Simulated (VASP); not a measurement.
# Si7O16 (a cell with a defect) in VASP: further runs, part 2 of 2

VASP 6.6.1. Earlier steps stand in the parts before.

## 3. Single point, PBE, collinear spin

Input file INCAR:

```
PREC     = Accurate       # precision mode
ENCUT    = 520            # plane-wave cutoff, eV
EDIFF    = 1E-6           # SCF threshold, eV
ISMEAR   = -1             # smearing method
SIGMA    = 0.01           # smearing width, eV
LREAL    = False          # projectors in reciprocal space
LASPH    = True           # aspherical terms in the spheres
NELM     = 200            # most SCF steps
ALGO     = Normal         # electronic algorithm
ISIF     = 2              # what is computed and relaxed
LWAVE    = False          # write WAVECAR
LCHARG   = False          # write CHGCAR
ISPIN    = 2              # spin polarisation
MAGMOM   = 0.043 0.043 0.043 0.043 0.043 0.043 0.043 0.043 0.043 0.043 0.043 0.043 0.043 0.043 0.043 0.043 0.043 0.043 0.043 0.043 0.043 0.043 0.043 # initial moments
LORBIT   = 11             # projections on sites
NUPDOWN  = 1.0            # fixed moment
GGA      = PE             # functional
NBANDS   = 83             # bands
NELECT   = 127.0        
GGA_COMPAT= False
```

Input file KPOINTS:

```
regular mesh
0
Gamma
  1 1 1
```

Input file POSCAR:

```
Si7O16
1.0
    0.0000000000      5.0813926900      7.0944098900
    5.0813926900      0.0000000000      7.0944098900
    5.0813926900      5.0813926900      0.0000000000
Si O
7 16
Direct
    0.3106304726      0.1844880862      0.5068910719
    0.7933532376      0.7313830221      0.9760604938
    0.2208496342      0.5370060696      0.0769785583
    0.6217601716      0.1479609306      0.6636500296
    0.3752293307      0.8592011766      0.3323756940
    0.8720000579      0.3850813821      0.8175831969
   -0.0416982496      0.0447123128      0.2459804343
    0.1203232548      0.2831788045      0.6990452243
    0.5870766246      0.8290445407      0.1566942726
    0.4541383610      0.2993963350      0.8231193508
    0.9935385584      0.8347120222      0.2639019486
    0.5165525773      0.0932554359      0.5730101347
    1.0101929597      0.5890361764      1.0591725945
    0.1714086457      1.0227846884      0.2180989403
    0.7554541634      0.4441920555      0.6536335487
   -0.1315188369      0.2190937035      0.0341398248
    0.3965546523      0.6515969368      0.4500238868
    0.3326130252     -0.0013773006      0.4736080740
    0.7960519957      0.5865369936      0.8891344330
    0.3283043055      0.6470588476      0.9540396103
    0.7855221168      0.1675011938      0.4445103529
    0.2841075123      0.3569477792      0.2867796789
    0.7944917312      0.9149730711      0.7910812587
```

Potentials or basis: VASP PAW PBE potentials, release 64 (Si, O).

Started as:

```bash
> cat potpaw_PBE.64/Si/POTCAR potpaw_PBE.64/O/POTCAR > POTCAR
> mpirun -np 1 vasp_gam > vasp.out
```

OUTCAR:

```text
PREC = Accurate
   ENCUT = 520
   EDIFF = 1E-6
   ISMEAR = -1
   LREAL = False
   LASPH = True
   NELM = 200
   ISIF = 2
   ISPIN = 2
   LORBIT = 11
   NUPDOWN = 1.0
   GGA = PE
   NELECT = 127.0

 ion  position               nearest neighbor table
   1  0.311  0.184  0.507-  12 1.61  18 1.61   8 1.61  22 1.64   4 3.13
   2  0.793  0.731  0.976-  19 1.61  23 1.61   9 1.62  13 1.64   4 3.06
   3  0.221  0.537  0.077-  20 1.55  22 1.62  13 1.63  10 2.50  11 2.52
   4  0.622  0.148  0.664-  10 1.58  23 1.67  21 1.67  12 1.68   2 3.06   1 3.13
   5  0.375  0.859  0.332-  17 1.57  18 1.66  14 1.66   9 1.67   7 3.08
   6  0.872  0.385  0.818-  15 1.58  16 1.64  19 1.65   8 1.66
   7  0.958  0.045  0.246-  11 1.60  16 1.66  14 1.67  21 1.68   5 3.08
[... 427 lines left out ...]
      6.05487      3.59562      8.75756         0.025047     -0.026552      0.125873
      6.11121      8.58544      8.91825         0.051621      0.070569      0.035613
[... 15 lines left out ...]
      3.27103      2.90090      4.54791        -0.009622      0.025316      0.002150
      8.66913      8.05692     12.12764         0.003741     -0.028783      0.012738
 -----------------------------------------------------------------------------------
    total drift:                                0.000372      0.000121     -0.000302

  FREE ENERGIE OF THE ION-ELECTRON SYSTEM (eV)
  ---------------------------------------------------
  free  energy   TOTEN  =      -166.3081056209 eV

  energy  without entropy=     -166.3068908856  energy(sigma->0) =     -166.30749825

 total charge

# of ion       s       p       d       tot
------------------------------------------
    1        0.647   1.007   0.000   1.654
    2        0.648   1.011   0.000   1.658
    3        0.667   0.944   0.000   1.610
    4        0.648   0.967   0.000   1.615
    5        0.662   1.000   0.000   1.662
    6        0.662   1.009   0.000   1.670
[... 15 lines left out ...]
   22        1.542   3.705   0.000   5.247
   23        1.554   3.691   0.000   5.245
--------------------------------------------------
tot         29.480  64.906   0.000  94.386

 magnetization (x)

# of ion       s       p       d       tot
------------------------------------------
    1       -0.000  -0.001   0.000  -0.001
    2       -0.000  -0.000   0.000  -0.000
    3       -0.002  -0.003   0.000  -0.005
    4       -0.000  -0.000   0.000  -0.000
    5       -0.001  -0.001   0.000  -0.003
    6       -0.002  -0.001   0.000  -0.003
[... 15 lines left out ...]
   22       -0.000   0.000   0.000  -0.000
   23        0.000   0.004   0.000   0.004
--------------------------------------------------
tot          0.006   0.799   0.000   0.805
```

OSZICAR:

```text
N       E                     dE             d eps       ncg     rms          rms(c)
DAV:   1     0.113195901260E+04    0.11320E+04   -0.73771E+04   348   0.146E+03
DAV:   2    -0.986827824623E+02   -0.12306E+04   -0.11894E+04   434   0.352E+02
[... 16 lines left out ...]
DAV:  19    -0.166308043642E+03    0.12256E-03   -0.22811E-03   360   0.721E-02    0.146E-01
DAV:  20    -0.166308096123E+03   -0.52481E-04   -0.17779E-04   352   0.413E-02    0.418E-02
DAV:  21    -0.166308115685E+03   -0.19562E-04   -0.26711E-04   392   0.220E-02    0.113E-01
DAV:  22    -0.166308096259E+03    0.19426E-04   -0.26429E-04   336   0.251E-02    0.408E-02
DAV:  23    -0.166308105863E+03   -0.96044E-05   -0.11729E-05   304   0.133E-02    0.164E-02
DAV:  24    -0.166308105621E+03    0.24246E-06   -0.27791E-06   280   0.301E-03
   1 F= -.16630811E+03 E0= -.16630750E+03  d E =-.121474E-02  mag=     1.0000
```

stdout:

```text
POSCAR found type information on POSCAR SiO
 POSCAR found :  2 types and      23 ions
 scaLAPACK will be used
 -----------------------------------------------------------------------------
|                                                                             |
|                                                                             |
|     You have a (more or less) 'large supercell' and for larger cells it     |
|     might be more efficient to use real-space projection operators.         |
|     Therefore, try LREAL= Auto in the INCAR file.                           |
|     Mind: For very accurate calculation, you might also keep the            |
|     reciprocal projection scheme (i.e. LREAL=.FALSE.).                      |
|                                                                             |
 -----------------------------------------------------------------------------

 LDA part: xc-table for (Slater+PW92), standard interpolation
 POSCAR, INCAR and KPOINTS ok, starting setup
 FFT: planning ... GRIDC
 FFT: planning ... GRID_SOFT
 FFT: planning ... GRID
 WAVECAR not read
 entering main loop
 the old and the new charge density differ
 old charge density:   124.00000 new  127.00000
    0.394E+01
```

Run time: 6 min. Hardware: 1 thread of Intel Xeon 8259CL, shared host; peak memory 0.74 GiB.

Results:

| Item | Value |
| --- | --- |
| Free energy | -166.3081 eV |
| Largest force | 0.171 eV/Å |
| Net moment | 1.00 μB per cell |
| Site moments | Si -0.00, -0.01 (each value once); O +0.03, +0.00, +0.13, +0.01, -0.00, +0.23, +0.20, +0.17 (each value once) μB |
| Valence electrons inside the program's atomic spheres | Si 1.65, 1.66, 1.61, 1.67, 1.62 (each value once); O 5.24, 5.08, 5.06, 5.21, 5.04, 5.05, 5.25, 5.26, 5.20 (each value once) |

Forces on the atoms (eV/Å):
```
Si  -0.015 -0.008 -0.008
Si  -0.016  0.018  0.005
Si   0.041  0.031 -0.136
Si  -0.082  0.006  0.019
Si   0.025 -0.027  0.126
Si   0.052  0.071  0.036
Si   0.068 -0.036  0.069
O    0.031 -0.028  0.015
O    0.039  0.009 -0.003
O    0.116  0.004 -0.019
O   -0.086  0.019 -0.085
O   -0.002  0.027  0.026
O   -0.026 -0.037  0.007
O    0.000 -0.005  0.002
O   -0.052 -0.120 -0.027
O   -0.020  0.011  0.005
O   -0.048  0.057 -0.121
O   -0.011 -0.024 -0.031
O    0.003  0.056 -0.061
O    0.002 -0.020  0.170
O   -0.012  0.000 -0.004
O   -0.010  0.025  0.002
O    0.004 -0.029  0.013
```

Caveat: the k points lie up to 0.98 Å⁻¹ apart, too coarse for converged energies, forces and pressures; the cell carries a net charge on a neutralising background, which shifts energy and pressure; the total moment is fixed, so each spin has its own Fermi level and the state may be an excited one.

## 4. Single point, PBE, collinear spin

Input file INCAR:

```
SYSTEM = Si7O16
PREC     = Accurate       ! precision mode
ENCUT    = 520            ! plane-wave cutoff, eV
EDIFF    = 1E-6           ! SCF threshold, eV
ISMEAR   = -1             ! smearing method
SIGMA    = 0.01           ! smearing width, eV
LREAL    = .FALSE.        ! projectors in reciprocal space
LASPH    = .TRUE.         ! aspherical terms in the spheres
NELM     = 200            ! most SCF steps
ALGO     = Normal         ! electronic algorithm
ISIF     = 2              ! what is computed and relaxed
LWAVE    = .FALSE.        ! write WAVECAR
LCHARG   = .TRUE.         ! write CHGCAR
ISPIN    = 2              ! spin polarisation
MAGMOM   = 0.043 0.043 0.043 0.043 0.043 0.043 0.043 0.043 0.043 0.043 0.043 0.043 0.043 0.043 0.043 0.043 0.043 0.043 0.043 0.043 0.043 0.043 0.043 ! initial moments
LORBIT   = 11             ! projections on sites
NUPDOWN  = 1.0            ! fixed moment
GGA      = PE             ! functional
LELF     = .TRUE.         ! ELF
LVHAR    = .TRUE.       
NBANDS   = 83             ! bands
NELECT   = 127.0        
GGA_COMPAT= .FALSE.
```

Input file KPOINTS:

```
regular mesh
0
G
  1 1 1
  0 0 0
```

Input file POSCAR:

```
Si7O16
1.0
    0.0000000000      5.0813926900      7.0944098900
    5.0813926900      0.0000000000      7.0944098900
    5.0813926900      5.0813926900      0.0000000000
Si O
7 16
Direct
    0.2806980554      0.2083086491      0.4896200914
    0.7863952728      0.7245628148      0.9817957623
    0.4766036876      0.5217027410     -0.2544317224
    0.6266026892      0.1456288403      0.6308732411
    0.3871358040      0.8584158538      0.3604661295
    0.8732231085      0.3680568762      0.8476505837
   -0.0272850704      0.0216841817      0.2727978808
    0.0979693003      0.3001172275      0.6949847668
    0.5896233090      0.8186969255      0.1773603188
    0.4908104899      0.3136746031      0.7796427882
    0.9778768867      0.8262542811      0.3391598802
    0.4753577259      0.1739076917      0.5266400158
    1.0086856045      0.6176624891      1.0155950657
    0.1895035744      0.9896859748      0.2543432482
    0.7275924584      0.4221384038      0.7129974441
   -0.0979049036      0.1806724641      0.0467451102
    0.4316895058      0.6369517368      0.5026679213
    0.3547045129     -0.0307837026      0.5225345182
    0.7649432254      0.5743568922      0.9275925664
    0.3329857619      0.6627609047      0.9108927150
    0.7965225650      0.1783981271      0.4479976652
    0.2352742973      0.3181818831      0.2639648197
    0.7351468510      0.9197120002      0.7834023876
```

Started as:

```bash
> cat potpaw_PBE.64/Si/POTCAR potpaw_PBE.64/O/POTCAR > POTCAR
> mpirun -np 1 vasp_gam > vasp.out
```

Run time: 5.9 min. Hardware: 1 thread of Intel Xeon 8259CL, shared host; peak memory 0.75 GiB.

Results (log left out):

* Free energy: -167.7514 eV
* Largest force: 0.387 eV/Å
* Net moment: 1.00 μB per cell
* Site moments: Si +0.00, -0.00 (each value once); O +0.00, +0.01, +0.32, -0.00, +0.04, +0.17, +0.23, +0.02 (each value once) μB
* Valence electrons inside the program's atomic spheres: Si 1.69, 1.68, 1.67 (each value once); O 5.25, 5.26, 5.24, 5.09, 5.27, 5.01, 5.23, 5.05, 5.22, 5.04 (each value once)

Forces on the atoms (eV/Å):
```
Si   0.078  0.077 -0.018
Si   0.045 -0.117 -0.074
Si  -0.329 -0.060  0.197
Si  -0.017 -0.019 -0.036
Si  -0.002  0.011  0.025
Si   0.011  0.024 -0.008
Si   0.044 -0.027  0.131
O   -0.002 -0.020 -0.005
O   -0.003  0.024 -0.009
O   -0.005 -0.006  0.059
O   -0.009  0.080 -0.167
O    0.030 -0.061  0.012
O   -0.040  0.083  0.093
O    0.015  0.014 -0.035
O    0.031 -0.003 -0.065
O   -0.002  0.060 -0.018
O    0.030  0.078  0.000
O    0.036  0.043 -0.006
O    0.036  0.024 -0.034
O    0.128 -0.014  0.025
O   -0.002  0.008  0.046
O   -0.084 -0.163 -0.044
O    0.008 -0.036 -0.067
```

Caveat: the k points lie up to 0.98 Å⁻¹ apart, too coarse for converged energies, forces and pressures; the cell carries a net charge on a neutralising background, which shifts energy and pressure; the total moment is fixed, so each spin has its own Fermi level and the state may be an excited one.
